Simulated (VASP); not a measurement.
# Ti14W (a cell with a defect) in VASP: single point with PBE

Aim: the single point of Ti14W (a cell with a defect) with PBE.

All numbers are computed with VASP 6.6.1; they aren't measurements. Logs are shortened: lines on timing, memory, paths and dates and some standing lists are left out, and cuts for length are marked.

### 1 The cell of the first run

The cell holds a defect, 15 atoms: a = 5.879 Å, b = 5.879 Å, c = 9.297 Å, α = 90.00°, β = 90.00°, γ = 120.00°.

### 2 Single point, PBE

INCAR

```
SYSTEM = Ti14W
PREC = Accurate ; ENCUT = 400
EDIFF = 1E-6 ; ISMEAR = 1
SIGMA = 0.1 ; LREAL = .FALSE.
LASPH = .TRUE. ; NELM = 120
ALGO = Normal ; ISIF = 2
LWAVE = .FALSE. ; LCHARG = .TRUE.
GGA = PE ; LELF = .TRUE.
LVHAR = .TRUE. ; NBANDS = 104
GGA_COMPAT = .FALSE.
```

KPOINTS

```
regular mesh
0
G
  4 4 2
  0 0 0
```

POSCAR

```
Ti14W
1.0
    5.8787149800      0.0000000600      0.0000000000
   -2.9393575400      5.0911164800      0.0000000000
    0.0000000000      0.0000000000      9.2970418700
Ti W
14 1
Direct
    0.1694671116      0.3375522828      0.1239818015
    0.3264149319      0.1700723179      0.8749815386
    0.1722013211      0.8327807871      0.1265434766
    0.3431723278      0.6380364685      0.3902584339
    0.1489737790      0.8211870633      0.6221504733
    0.3360619075      0.6723340535      0.8718381732
    0.6559341205      0.3322231906      0.1248665991
    0.8422219724      0.1600179357      0.3782646189
    0.6419360115      0.3614680530      0.6179717248
    0.8331208865      0.1844931173      0.8728352645
    0.6655623012      0.8461965027      0.1257974328
    0.8371114143      0.6592785616      0.3723709163
    0.6925860329      0.8620454817      0.6269165054
    0.8291378451      0.6753734596      0.8771274900
    0.3358020195      0.1175747957      0.3735941011
```

Potentials or basis: VASP PAW PBE potentials, release 64 (Ti_sv, W_sv).

On the command line:

```sh
$ cat potpaw_PBE.64/Ti_sv/POTCAR potpaw_PBE.64/W_sv/POTCAR > POTCAR
$ mpirun -np 1 vasp_std > vasp.out
```

OUTCAR:

```text
SYSTEM = Ti14W
   PREC = Accurate
   ENCUT = 400
   EDIFF = 1E-6
   ISMEAR = 1
   LREAL = .FALSE.
   LASPH = .TRUE.
   NELM = 120
   ISIF = 2
   GGA = PE

 ion  position               nearest neighbor table
   1  0.169  0.338  0.124-   2 2.84   7 2.88   8 2.89  10 2.90   6 2.90   3 2.90   4 2.91  15 3.05

   2  0.326  0.170  0.875-   1 2.84   7 2.87   9 2.89   3 2.90  14 2.92
   3  0.172  0.833  0.127-  15 2.72  12 2.85  11 2.86   6 2.89   7 2.89   2 2.90   1 2.90  14 2.90

   4  0.343  0.638  0.390-  13 2.84  15 2.85  12 2.85   8 2.88   5 2.89   1 2.91  15 3.04
   5  0.149  0.821  0.622-  15 2.77  13 2.81  12 2.81   9 2.85  14 2.88   6 2.89   4 2.89
   6  0.336  0.672  0.872-   5 2.89   3 2.89  14 2.89  11 2.90   1 2.90  13 2.91  10 2.91
   7  0.656  0.332  0.125-  12 2.84  15 2.85   2 2.87  10 2.87   1 2.88  11 2.89  14 2.89   3 2.89

   8  0.842  0.160  0.378-  13 2.77  11 2.84  15 2.86   4 2.88   1 2.89  15 3.03
   9  0.642  0.361  0.618-  12 2.75  15 2.81  13 2.81   5 2.85   2 2.89  14 2.90
  10  0.833  0.184  0.873-  13 2.82   7 2.87   1 2.90  14 2.90   6 2.91  11 2.92
  11  0.666  0.846  0.126-   8 2.84   3 2.86  14 2.87   7 2.89   6 2.90  10 2.92
  12  0.837  0.659  0.372-   9 2.75   5 2.81  15 2.82   7 2.84   4 2.85   3 2.85  15 3.07
  13  0.693  0.862  0.627-   8 2.77   9 2.81   5 2.81  10 2.82   4 2.84  14 2.85   6 2.91
  14  0.829  0.675  0.877-  13 2.85  11 2.87   5 2.88   6 2.89   7 2.89   9 2.90  10 2.90   3 2.90
                             2 2.92
  15  0.336  0.118  0.374-   3 2.72   5 2.77   9 2.81  12 2.82   4 2.85   7 2.85   8 2.86   8 3.03
                             4 3.04   1 3.05  12 3.07

  LATTYP: Found a hexagonal cell.
 ALAT       =     5.8787149800
 C/A-ratio  =     1.5814751866

  Lattice vectors:

 A1 = (   5.8787149800,   0.0000000600,   0.0000000000)
 A2 = (  -2.9393575400,   5.0911164800,   0.0000000000)
 A3 = (   0.0000000000,   0.0000000000,   9.2970418700)

Analysis of symmetry for initial positions (statically):
=====================================================================
 Subroutine PRICEL returns:
 Original cell was already a primitive cell.

 Routine SETGRP: Setting up the symmetry group for a
 hexagonal supercell.

 Subroutine GETGRP returns: Found  1 space group operations
 (whereof  1 operations were pure point group operations)
 out of a pool of 24 trial point group operations.

The static configuration has the point symmetry C_1 .

Analysis of symmetry for dynamics (positions and initial velocities):
=====================================================================
 Subroutine PRICEL returns:
 Original cell was already a primitive cell.

 Routine SETGRP: Setting up the symmetry group for a
 hexagonal supercell.

 Subroutine GETGRP returns: Found  1 space group operations
 (whereof  1 operations were pure point group operations)
 out of a pool of 24 trial point group operations.

The dynamic configuration has the point symmetry C_1 .

 Subroutine INISYM returns: Found  1 space group operations
 (whereof  1 operations are pure point group operations),
 and found     1 'primitive' translations

----------------------------------------------------------------------------------------

                                     Primitive cell

  volume of cell :     278.2532

  direct lattice vectors                    reciprocal lattice vectors
     5.878714980  0.000000060  0.000000000     0.170105201  0.098210286  0.000000000
    -2.939357540  5.091116480  0.000000000    -0.000000002  0.196420569  0.000000000
     0.000000000  0.000000000  9.297041870     0.000000000  0.000000000  0.107561095

  length of vectors
     5.878714980  5.878714975  9.297041870     0.196420569  0.196420569  0.107561095

  position of ions in fractional coordinates (direct lattice)
     0.169467112  0.337552283  0.123981802
     0.326414932  0.170072318  0.874981539
     0.172201321  0.832780787  0.126543477
     0.343172328  0.638036468  0.390258434
     0.148973779  0.821187063  0.622150473
     0.336061908  0.672334054  0.871838173
     0.655934120  0.332223191  0.124866599
     0.842221972  0.160017936  0.378264619
     0.641936012  0.361468053  0.617971725
     0.833120886  0.184493117  0.872835264
     0.665562301  0.846196503  0.125797433
     0.837111414  0.659278562  0.372370916
     0.692586033  0.862045482  0.626916505
     0.829137845  0.675373460  0.877127490
     0.335802020  0.117574796  0.373594101

  ion indices of the primitive-cell ions
   primitive index   ion index
                 1           1
                 2           2
                 3           3
                 4           4
                 5           5
                 6           6
                 7           7
                 8           8
                 9           9
                10          10
                11          11
                12          12
                13          13
                14          14
                15          15

----------------------------------------------------------------------------------------

 KPOINTS: regular mesh

Automatic generation of k-mesh.
 Grid dimensions read from file:
 generate k-points for:    4    4    2

 Generating k-lattice:

  Cartesian coordinates                     Fractional coordinates (reciprocal lattice)
     0.042526300  0.024552571  0.000000000     0.250000000  0.000000000  0.000000000
    -0.000000001  0.049105142  0.000000000     0.000000000  0.250000000  0.000000000
     0.000000000  0.000000000  0.053780547     0.000000000  0.000000000  0.500000000

  Length of vectors
     0.049105142  0.049105142  0.053780547

  Shift w.r.t. Gamma in fractional coordinates (k-lattice)
     0.000000000  0.000000000  0.000000000

 Subroutine IBZKPT returns following result:
 ===========================================

 Found     20 irreducible k-points:

 Following reciprocal coordinates:
            Coordinates               Weight
  0.000000  0.000000  0.000000      1.000000
  0.250000  0.000000  0.000000      2.000000
  0.000000  0.250000  0.000000      2.000000
 -0.250000  0.250000  0.000000      2.000000
  0.500000  0.000000  0.000000      1.000000
  0.000000  0.500000  0.000000      1.000000
[... 12 lines left out ...]
 -0.250000  0.500000  0.500000      2.000000
  0.500000  0.250000  0.500000      2.000000
   k-points           NKPTS =     20   k-points in BZ     NKDIM =     20   number of bands    NBANDS=    104
   number of dos      NEDOS =    301   number of ions     NIONS =     15
   total plane-waves  NPLWV = 102400
   dimension x,y,z NGX =    40 NGY =   40 NGZ =   64
   dimension x,y,z NGXF=    80 NGYF=   80 NGZF=  128
   ions per type =              14   1
   NGX,Y,Z   is equivalent  to a cutoff of  11.31, 11.31, 11.44 a.u.
   NGXF,Y,Z  is equivalent  to a cutoff of  22.62, 22.62, 22.89 a.u.
 SYSTEM =  Ti14W
   PREC   = accura    normal or accurate (medium, high low for compatibility)
   ISTART =      0    job   : 0-new  1-cont  2-samecut
   ICHARG =      2    charge: 1-file 2-atom 10-const
   ISPIN  =      1    spin polarized calculation?
   LNONCOLLINEAR =      F non collinear calculations
   LSORBIT =      F    spin-orbit coupling
   LASPH  =      T    aspherical Exc in radial PAW
   ENCUT  =  400.0 eV  29.40 Ry    5.42 a.u.   9.59  9.59 15.16*2*pi/ulx,y,z
   NELM   =    120;   NELMIN=  2; NELMDL= -5     # of ELM steps
   EDIFF  = 0.1E-05   stopping-criterion for ELM
   LREAL  =      F    real-space projection
   EDIFFG = 0.1E-04   stopping-criterion for IOM
   NSW    =      0    number of steps for IOM
   IBRION =     -1    ionic relax: 0-MD 1-quasi-New 2-CG
   NFREE  =      0    steps in history (QN), initial steepest desc. (CG)
   ISIF   =      2    stress and relaxation
   ISYM   =      2    0-nonsym 1-usesym 2-fastsym
   POTIM  = 0.5000    time-step for ionic-motion
   TEBEG  =    0.0;   TEEND  =   0.0 temperature during run
   PSTRESS=    0.0 pullay stress
   NELECT =     182.0000    total number of electrons
   NUPDOWN=      -1.0000    fix difference up-down
   EMIN   =  10.00;   EMAX   =-10.00  energy-range for DOS
   EFERMI =   0.00;   METHOD = LEGACY
   ISMEAR =     1;   SIGMA  =   0.10  broadening in eV -4-tet -1-fermi 0-gaus
   EFERMI_NEDOS =   21; number of points for ismear=-14 and -15
   IALGO  =     38    algorithm
   IMIX   =      4    mixing-type and parameters
     AMIX     =   0.40;   BMIX     =  1.00
     AMIX_MAG =   1.60;   BMIX_MAG =  1.00
  volume/ion in A,a.u.               =      18.55       125.18
  Fermi-wavevector in a.u.,A,eV,Ry     =   1.421080  2.685452 27.476538  2.019469
  Thomas-Fermi vector in A             =   2.541928
   LORBIT       =      0    0 simple, 1 ext, 2 COOP (PROOUT), +10 PAW based schemes
   GGA     = PE    functional components
   LHFCALC =     F    Hartree Fock is set to
   AEXX    =    0.0000 exact exchange contribution
   IVDW    =     0    specifies the selected vdW correction
   LEPSILON=     F    determine dielectric tensor
   LRPA    =     F    only Hartree local field effects (RPA)
 non-spin polarized calculation
 Methfessel and Paxton  Order N= 1 SIGMA  =   0.10
  energy-cutoff  :      400.00
  volume of cell :      278.25
 maximum number of plane-waves:      5107
 NGX is ok and might be reduce to    40
   NGX = 19   NGY = 19   NGZ = 31

 number of electron     182.0000015 magnetization

 Free energy of the ion-electron system (eV)
  ---------------------------------------------------
  ext. energy  EPLUGINS =         0.00000000
  ---------------------------------------------------
  free energy    TOTEN  =      -119.92097983 eV

  energy without entropy =     -119.93432739  energy(sigma->0) =     -119.92542902

 E-fermi :   7.6044     XC(G=0): -11.2338

 val. band max:        7.6037183229   @ k =   0.5000   0.2500   0.0000
 cond. band min:       7.6053588952   @ k =   0.5000   0.0000   0.0000
 fundamental gap:      0.0016405723
 Fermi energy:         7.6044354914

 k-point     1 :       0.0000    0.0000    0.0000
  band No.  band energies     occupation
      1     -65.9147      2.00000
      2     -49.2292      2.00000
      3     -49.1988      2.00000
      4     -49.1605      2.00000
      5     -49.1489      2.00000
      6     -49.1344      2.00000
[... 95 lines left out ...]
    102       8.6187     -0.00000
    103       8.6957     -0.00000

 k-point     2 :       0.2500    0.0000    0.0000
  band No.  band energies     occupation
      1     -65.9147      2.00000
      2     -49.2199      2.00000
      3     -49.1925      2.00000
      4     -49.1613      2.00000
      5     -49.1509      2.00000
      6     -49.1393      2.00000
[... 1897 lines left out ...]
    102       8.3438     -0.00000
    103       8.3775     -0.00000

 k-point    20 :       0.5000    0.2500    0.5000
  band No.  band energies     occupation
      1     -65.9147      2.00000
      2     -49.2116      2.00000
      3     -49.1854      2.00000
      4     -49.1613      2.00000
      5     -49.1513      2.00000
      6     -49.1405      2.00000
[... 95 lines left out ...]
    102       8.3080     -0.00000
    103       8.4187     -0.00000
 [bands above 103 left out]

------------------------ aborting loop because EDIFF is reached ----------------------------------------

  FORCE on cell =-STRESS in cart. coord.  units (eV):
  Direction    XX          YY          ZZ          XY          YZ          ZX
  --------------------------------------------------------------------------------------
  -------------------------------------------------------------------------------------
  Total       -9.0269408     -6.5902013     -8.6590645      0.5616236      0.7477910     -0.9294629
  in kB      -51.9769690    -37.9462651    -49.8587433      3.2338190      4.3057675     -5.3518314
  external PRESSURE =     -46.5939925 kB  Pullay stress =       0.0000000 kB

 VOLUME and BASIS-vectors are now :
 -----------------------------------------------------------------------------
  energy-cutoff  :      400.00
  volume of cell :      278.25
      direct lattice vectors                 reciprocal lattice vectors
     5.878714980  0.000000060  0.000000000     0.170105201  0.098210286  0.000000000
    -2.939357540  5.091116480  0.000000000    -0.000000002  0.196420569  0.000000000
     0.000000000  0.000000000  9.297041870     0.000000000  0.000000000  0.107561095

 POSITION                                       TOTAL-FORCE (eV/Angst)
 -----------------------------------------------------------------------------------
      0.00406      1.71852      1.15266         0.001576     -0.004990     -0.006760
      1.41900      0.86586      8.13474         0.002977     -0.002138     -0.000406
     -1.43552      4.23978      1.17648        -0.005284     -0.010014     -0.011581
      0.14199      3.24832      3.62825         0.009493      0.001287     -0.001505
     -1.53799      4.18076      5.78416         0.001022     -0.005379      0.011464
     -0.00062      3.42293      8.10552        -0.000747      0.001564     -0.001744
      2.87953      1.69139      1.16089         0.005620      0.006242     -0.007970
      4.48083      0.81467      3.51674        -0.000759     -0.001390     -0.009471
      2.71127      1.84028      5.74531        -0.000769      0.002084      0.009256
      4.35539      0.93928      8.11479        -0.001183     -0.004702      0.001651
      1.42538      4.30809      1.16954         0.000945     -0.001934     -0.004536
      2.98328      3.35646      3.46195        -0.005516     -0.000539     -0.002504
      1.53766      4.38877      5.82847        -0.000633     -0.002114      0.007527
      2.88910      3.43841      8.15469         0.000815      0.006819      0.006201
      1.62849      0.59859      3.47332        -0.007557      0.015203      0.010378
 -----------------------------------------------------------------------------------
    total drift:                               -0.000961      0.002041      0.000144

  FREE ENERGIE OF THE ION-ELECTRON SYSTEM (eV)
  ---------------------------------------------------
  free  energy   TOTEN  =      -119.9209798309 eV

  energy  without entropy=     -119.9343273916  energy(sigma->0) =     -119.92542902
```

It took 18 min on 1 thread of Intel Xeon Platinum 8488C (Sapphire Rapids), shared host; peak memory 0.46 GiB.

Results:

| Item | Value |
| --- | --- |
| Free energy | -119.9210 eV |
| Pressure | -4.7 GPa |
| Largest force | 0.020 eV/Å |
| Band gap on the k mesh | zero (bands 91 and 92 overlap by 0.59 eV) |

Forces in eV/Å, atoms in the order of the input:
```
Ti   0.002 -0.005 -0.007
Ti   0.003 -0.002  0.000
Ti  -0.005 -0.010 -0.012
Ti   0.009  0.001 -0.002
Ti   0.001 -0.005  0.011
Ti  -0.001  0.002 -0.002
Ti   0.006  0.006 -0.008
Ti  -0.001 -0.001 -0.009
Ti  -0.001  0.002  0.009
Ti  -0.001 -0.005  0.002
Ti   0.001 -0.002 -0.005
Ti  -0.006 -0.001 -0.003
Ti  -0.001 -0.002  0.008
Ti   0.001  0.007  0.006
W   -0.008  0.015  0.010
```

Stress tensor (GPa, compression positive):
```
-5.20  0.32 -0.54
 0.32 -3.79  0.43
-0.54  0.43 -4.99
```

Caveat: spin-orbit coupling is left out, which moves the levels of the heavy elements.
